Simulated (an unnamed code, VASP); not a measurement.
**Al in VASP and in the unnamed code**

The input POSCAR:

```
Al
1.0
    0.0000000000      2.0248050000      2.0248050000
    2.0248050000      0.0000000000      2.0248050000
    2.0248050000      2.0248050000      0.0000000000
Al
1
Direct
    0.0000000000      0.0000000000      0.0000000000
```

File INCAR.step1:

```
SYSTEM = Al
  PREC = Accurate
  ENCUT = 550
  ISMEAR = 0
  SIGMA = 0.1
  LREAL = .False.
  LASPH = .True.
  NELM = 120
  NBANDS = 8
  GGA = PE
  ALGO = Normal
  EDIFF = 1E-5
  LWAVE = .True.
  LCHARG = .False.
  GGA_COMPAT = .False.
```

INCAR.step2

```
SYSTEM = Al
  PREC = Accurate
  ENCUT = 550
  EDIFF = 1E-6
  ISMEAR = 0
  SIGMA = 0.1
  LREAL = .False.
  LASPH = .True.
  NELM = 120
  ALGO = Normal
  ISIF = 2
  LWAVE = .False.
  LCHARG = .True.
  METAGGA = R2SCAN
  LMIXTAU = .True.
  LELF = .True.
  LVHAR = .True.
  NBANDS = 8
  ISTART = 1
  GGA_COMPAT = .False.
```

KPOINTS

```
regular mesh
0
Gamma
  18 18 18
  0 0 0
```

Input for the unnamed code:

```yaml
crystal:
  lattice:
    - [0.0, 2.024805, 2.024805]
    - [2.024805, 0.0, 2.024805]
    - [2.024805, 2.024805, 0.0]
  atoms:
    - { symbol: Al, position: [0.0, 0.0, 0.0] }
basis:
  ecutwfc: 500
kpoints:
  mp_grid: { grid: [18, 18, 18] }
hamiltonian:
  xc: r2scan
scf:
  occupations: { method: gaussian, width: 0.1 }
output:
  forces: true
  stress: true
  eigenvalues: true
  populations: true
```

Alike in both runs: task single point; functional r2SCAN; k mesh 18 × 18 × 18; occupations gaussian, width 0.1 eV; no spin polarisation.

|  | VASP | unnamed code |
| --- | --- | --- |
| version | VASP 6.6.1 | unnamed code |
| potentials or method | VASP PAW PBE potentials, release 64 (Al) | scalar-relativistic, plane waves, PAW |
| plane-wave cutoff (eV) | 550 | 500 |
| valence electrons in the cell | 3 | 3 |

```csv
,VASP,unnamed code,unnamed code less VASP
gap on the k mesh at the Fermi level (eV),none,none,-
pressure (GPa),-3.9,-3.6,+0.28
```

VASP's potentials were made for PBE, not for r2SCAN. A gap of «none» marks a metal or a gap that the smearing closes. The functional is the same, so the differences come from potentials, cutoffs and numerics.

Run times:

|  | VASP | unnamed code |
| --- | --- | --- |
| wall time | not given | 2 s |
| run on | 1 core | 1 thread |
| processor | Intel Xeon (Emerald Rapids) | Intel Xeon 6975P-C (Granite Rapids) |
| launch command | `mpirun -np 1 vasp_std > vasp.out` | `dft run input.yaml --threads 1 --pin off --max-ram 2560MiB --backend cpu --events-out ev --progress --plain --runs-dir out` |

Each run was timed once on a host shared with other jobs, which can slow it. A time includes anything else that the run computed. The unnamed code was a development build.
